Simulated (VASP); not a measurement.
# Hg (P6_3/mmc) in VASP: further runs, part 2 of 2

VASP 6.6.1.

## 3. Single point, LDA

This run uses another cell than the first one, of 22.19 Å³/atom.

File INCAR:

```
SYSTEM = Hg
  PREC = Accurate
  ENCUT = 520
  EDIFF = 1E-6
  ISMEAR = -1
  SIGMA = 0.1
  LREAL = .False.
  LASPH = .True.
  NELM = 60
  ALGO = Normal
  ISIF = 2
  LWAVE = .False.
  LCHARG = .False.
  NBANDS = 19
```

File KPOINTS:

```
Automatic mesh
0
Gamma
  19 19 10
  0 0 0
```

File POSCAR:

```
Hg
1.0
    3.1143789863      0.0000000000      0.0000000000
   -1.5571894932      2.6971313192      0.0000000000
    0.0000000000      0.0000000000      5.2827171125
Hg
2
Direct
    0.3333333333      0.6666666667      0.2500000000
    0.6666666667      0.3333333333      0.7500000000
```

Potentials or basis: VASP PAW LDA potentials, release 64 (Hg).

Launch:

```bash
> cat potpaw_LDA.64/Hg/POTCAR > POTCAR
> mpirun -np 1 vasp_std > vasp.out
```

OUTCAR:

```text
SYSTEM = Hg
   PREC = Accurate
   ENCUT = 520
   EDIFF = 1E-6
   ISMEAR = -1
   LREAL = .False.
   LASPH = .True.
   NELM = 60
   ISIF = 2

 ion  position               nearest neighbor table
   1  0.333  0.667  0.250-   2 3.20   2 3.20   2 3.20   2 3.20   2 3.20   2 3.20
   2  0.667  0.333  0.750-   1 3.20   1 3.20   1 3.20   1 3.20   1 3.20   1 3.20

  LATTYP: Found a hexagonal cell.
 ALAT       =     3.1143789863
 C/A-ratio  =     1.6962345096

  Lattice vectors:

 A1 = (   3.1143789863,   0.0000000000,   0.0000000000)
 A2 = (  -1.5571894932,   2.6971313192,   0.0000000000)
 A3 = (   0.0000000000,   0.0000000000,   5.2827171125)

Analysis of symmetry for initial positions (statically):
=====================================================================
 Subroutine PRICEL returns:
 Original cell was already a primitive cell.

 Routine SETGRP: Setting up the symmetry group for a
 hexagonal supercell.

 Subroutine GETGRP returns: Found 24 space group operations
 (whereof 12 operations were pure point group operations)
 out of a pool of 24 trial point group operations.

The static configuration has the point symmetry D_3d.
 The point group associated with its full space group is D_6h.

Analysis of symmetry for dynamics (positions and initial velocities):
=====================================================================
 Subroutine PRICEL returns:
 Original cell was already a primitive cell.

 Routine SETGRP: Setting up the symmetry group for a
 hexagonal supercell.

 Subroutine GETGRP returns: Found 24 space group operations
 (whereof 12 operations were pure point group operations)
 out of a pool of 24 trial point group operations.

The dynamic configuration has the point symmetry D_3d.
 The point group associated with its full space group is D_6h.

 Subroutine INISYM returns: Found 24 space group operations
 (whereof 12 operations are pure point group operations),
 and found     1 'primitive' translations

----------------------------------------------------------------------------------------

                                     Primitive cell

  volume of cell :      44.3742

  direct lattice vectors                    reciprocal lattice vectors
     3.114378986  0.000000000  0.000000000     0.321091301  0.185382149  0.000000000
    -1.557189493  2.697131319  0.000000000     0.000000000  0.370764298  0.000000000
     0.000000000  0.000000000  5.282717113     0.000000000  0.000000000  0.189296527

  length of vectors
     3.114378986  3.114378986  5.282717113     0.370764298  0.370764298  0.189296527

  position of ions in fractional coordinates (direct lattice)
     0.333333333  0.666666667  0.250000000
     0.666666667  0.333333333  0.750000000

  ion indices of the primitive-cell ions
   primitive index   ion index
                 1           1
                 2           2

----------------------------------------------------------------------------------------

 KPOINTS: Automatic mesh

Automatic generation of k-mesh.
 Grid dimensions read from file:
 generate k-points for:   19   19   10

 Generating k-lattice:

  Cartesian coordinates                     Fractional coordinates (reciprocal lattice)
     0.016899542  0.009756955  0.000000000     0.052631579  0.000000000  0.000000000
     0.000000000  0.019513910  0.000000000     0.000000000  0.052631579  0.000000000
     0.000000000  0.000000000  0.018929653     0.000000000  0.000000000  0.100000000

  Length of vectors
     0.019513910  0.019513910  0.018929653

  Shift w.r.t. Gamma in fractional coordinates (k-lattice)
     0.000000000  0.000000000  0.000000000

 Subroutine IBZKPT returns following result:
 ===========================================

 Found    240 irreducible k-points:

 Following reciprocal coordinates:
            Coordinates               Weight
  0.000000  0.000000  0.000000      1.000000
  0.052632  0.000000  0.000000      6.000000
  0.105263  0.000000  0.000000      6.000000
  0.157895  0.000000  0.000000      6.000000
  0.210526  0.000000  0.000000      6.000000
  0.263158 -0.000000  0.000000      6.000000
[... 16 lines left out ...]
  0.263158  0.105263  0.000000     12.000000
  0.315789  0.105263  0.000000     12.000000
 [... further k-points ...]
   k-points           NKPTS =    240   k-points in BZ     NKDIM =    240   number of bands    NBANDS=     19
   number of dos      NEDOS =    301   number of ions     NIONS =      2
   total plane-waves  NPLWV =  23040
   dimension x,y,z NGX =    24 NGY =   24 NGZ =   40
   dimension x,y,z NGXF=    48 NGYF=   48 NGZF=   80
   ions per type =               2
   NGX,Y,Z   is equivalent  to a cutoff of  12.81, 12.81, 12.59 a.u.
   NGXF,Y,Z  is equivalent  to a cutoff of  25.62, 25.62, 25.18 a.u.
 SYSTEM =  Hg
   PREC   = accura    normal or accurate (medium, high low for compatibility)
   ISTART =      0    job   : 0-new  1-cont  2-samecut
   ICHARG =      2    charge: 1-file 2-atom 10-const
   ISPIN  =      1    spin polarized calculation?
   LNONCOLLINEAR =      F non collinear calculations
   LSORBIT =      F    spin-orbit coupling
   LASPH  =      T    aspherical Exc in radial PAW
   ENCUT  =  520.0 eV  38.22 Ry    6.18 a.u.   5.79  5.79  9.82*2*pi/ulx,y,z
   NELM   =     60;   NELMIN=  2; NELMDL= -5     # of ELM steps
   EDIFF  = 0.1E-05   stopping-criterion for ELM
   LREAL  =      F    real-space projection
   EDIFFG = 0.1E-04   stopping-criterion for IOM
   NSW    =      0    number of steps for IOM
   IBRION =     -1    ionic relax: 0-MD 1-quasi-New 2-CG
   NFREE  =      0    steps in history (QN), initial steepest desc. (CG)
   ISIF   =      2    stress and relaxation
   ISYM   =      2    0-nonsym 1-usesym 2-fastsym
   POTIM  = 0.5000    time-step for ionic-motion
   TEBEG  =    0.0;   TEEND  =   0.0 temperature during run
   PSTRESS=    0.0 pullay stress
   NELECT =      24.0000    total number of electrons
   NUPDOWN=      -1.0000    fix difference up-down
   EMIN   =  10.00;   EMAX   =-10.00  energy-range for DOS
   EFERMI =   0.00;   METHOD = LEGACY
   ISMEAR =    -1;   SIGMA  =   0.10  broadening in eV -4-tet -1-fermi 0-gaus
   EFERMI_NEDOS =   21; number of points for ismear=-14 and -15
   IALGO  =     38    algorithm
   IMIX   =      4    mixing-type and parameters
     AMIX     =   0.40;   BMIX     =  1.00
     AMIX_MAG =   1.60;   BMIX_MAG =  1.00
  volume/ion in A,a.u.               =      22.19       149.73
  Fermi-wavevector in a.u.,A,eV,Ry     =   1.333833  2.520580 24.206284  1.779112
  Thomas-Fermi vector in A             =   2.462661
   LORBIT       =      0    0 simple, 1 ext, 2 COOP (PROOUT), +10 PAW based schemes
   GGA     = CA    functional components
   LHFCALC =     F    Hartree Fock is set to
   AEXX    =    0.0000 exact exchange contribution
   IVDW    =     0    specifies the selected vdW correction
   LEPSILON=     F    determine dielectric tensor
   LRPA    =     F    only Hartree local field effects (RPA)
 non-spin polarized calculation
  energy-cutoff  :      520.00
  volume of cell :       44.37
 maximum number of plane-waves:      1208
 NGX is ok and might be reduce to    24

 number of electron      23.9999998 magnetization

 Free energy of the ion-electron system (eV)
  ---------------------------------------------------
  ext. energy  EPLUGINS =         0.00000000
  ---------------------------------------------------
  free energy    TOTEN  =        -1.87891166 eV

  energy without entropy =       -1.85420115  energy(sigma->0) =       -1.86655640

 E-fermi :   2.9628     XC(G=0): -11.5253

 val. band max:        2.9450044997   @ k =   0.3158   0.1053   0.0000
 cond. band min:       2.9690523888   @ k =   0.1053   0.0526   0.1000
 fundamental gap:      0.0240478891
 Fermi energy:         2.9627742536

 k-point     1 :       0.0000    0.0000    0.0000
  band No.  band energies     occupation
      1      -6.5914      2.00000
      2      -5.4108      2.00000
      3      -4.2945      2.00000
      4      -4.1138      2.00000
      5      -4.1138      2.00000
      6      -3.9790      2.00000
[... 11 lines left out ...]
     18      18.1092      0.00000
     19      19.1531      0.00000

 k-point     2 :       0.0526    0.0000    0.0000
  band No.  band energies     occupation
      1      -6.5219      2.00000
      2      -5.3666      2.00000
      3      -4.2994      2.00000
      4      -4.1071      2.00000
      5      -4.0812      2.00000
      6      -3.9915      2.00000
[... 476 lines left out ...]
 k-point    24 :       0.3158    0.1053    0.0000
  band No.  band energies     occupation
      1      -4.9926      2.00000
      2      -4.8882      2.00000
      3      -4.6780      2.00000
      4      -4.0763      2.00000
      5      -3.9088      2.00000
      6      -3.7971      2.00000
[... 11 lines left out ...]
     18      15.0266      0.00000
     19      15.6200      0.00000

 [... further k-points ...]
[... 5 lines left out ...]
  --------------------------------------------------------------------------------------
  -------------------------------------------------------------------------------------
  Total        0.1081033      0.1081033      0.1266433     -0.0000000      0.0000000      0.0000000
  in kB        3.9031818      3.9031818      4.5725868     -0.0000000      0.0000000      0.0000000
  external PRESSURE =       4.1263168 kB  Pullay stress =       0.0000000 kB

 VOLUME and BASIS-vectors are now :
 -----------------------------------------------------------------------------
  energy-cutoff  :      520.00
  volume of cell :       44.37
      direct lattice vectors                 reciprocal lattice vectors
     3.114378986  0.000000000  0.000000000     0.321091301  0.185382149  0.000000000
    -1.557189493  2.697131319  0.000000000     0.000000000  0.370764298  0.000000000
     0.000000000  0.000000000  5.282717113     0.000000000  0.000000000  0.189296527

 POSITION                                       TOTAL-FORCE (eV/Angst)
 -----------------------------------------------------------------------------------
     -0.00000      1.79809      1.32068        -0.000000      0.000000      0.000000
      1.55719      0.89904      3.96204         0.000000     -0.000000      0.000000
 -----------------------------------------------------------------------------------
    total drift:                                0.000000     -0.000000      0.000000

  FREE ENERGIE OF THE ION-ELECTRON SYSTEM (eV)
  ---------------------------------------------------
  free  energy   TOTEN  =        -1.8789116620 eV

  energy  without entropy=       -1.8542011473  energy(sigma->0) =       -1.86655640
```

OSZICAR:

```text
N       E                     dE             d eps       ncg     rms          rms(c)
DAV:   1     0.186174903959E+03    0.18617E+03   -0.12718E+04  9120   0.124E+03
DAV:   2     0.220890661176E+01   -0.18397E+03   -0.17536E+03  9525   0.326E+02
DAV:   3    -0.199434914256E+01   -0.42033E+01   -0.41851E+01 10387   0.545E+01
DAV:   4    -0.200148524687E+01   -0.71361E-02   -0.71337E-02 10051   0.213E+00
DAV:   5    -0.200149490734E+01   -0.96605E-05   -0.96603E-05 10048   0.790E-02    0.646E+00
DAV:   6    -0.189310209611E+01    0.10839E+00   -0.21930E-01  9983   0.501E+00    0.467E+00
DAV:   7    -0.188032073955E+01    0.12781E-01   -0.40043E-02 10168   0.173E+00    0.146E+00
DAV:   8    -0.187890160922E+01    0.14191E-02   -0.65414E-03  9674   0.956E-01    0.103E-01
DAV:   9    -0.187890756963E+01   -0.59604E-05   -0.23033E-05 10316   0.504E-02    0.263E-02
DAV:  10    -0.187891170127E+01   -0.41316E-05   -0.19382E-06  8390   0.124E-02    0.446E-03
DAV:  11    -0.187891166199E+01    0.39277E-07   -0.57888E-07  5181   0.863E-03
   1 F= -.18789117E+01 E0= -.18665564E+01  d E =-.247105E-01
```

It took 2.2 min on 1 thread of Oxide Virtual Turin-like, shared host; peak memory 0.24 GiB.

What came out:

```
Free energy            : -1.8789 eV
Pressure               : 0.4 GPa
Band gap on the k mesh : zero (bands 12 and 13 overlap by 2.11 eV)
```

Levels at points of the mesh, in eV from the Fermi level:
| k point | band 10 | band 11 | band 12 | band 13 | band 14 | band 15 |
| --- | --- | --- | --- | --- | --- | --- |
| (0.00, 0.00, 0.00) | -5.90 | -5.90 | -2.04 | -1.83 | 13.54 | 13.65 |
| (0.00, 0.00, 0.50) | -6.13 | -6.13 | -6.13 | 6.21 | 6.21 | 13.80 |

Caveat: spin-orbit coupling is left out, which moves the levels of the heavy elements.

The gap in the log of VASP goes by the Fermi energy; the results here count the filled bands.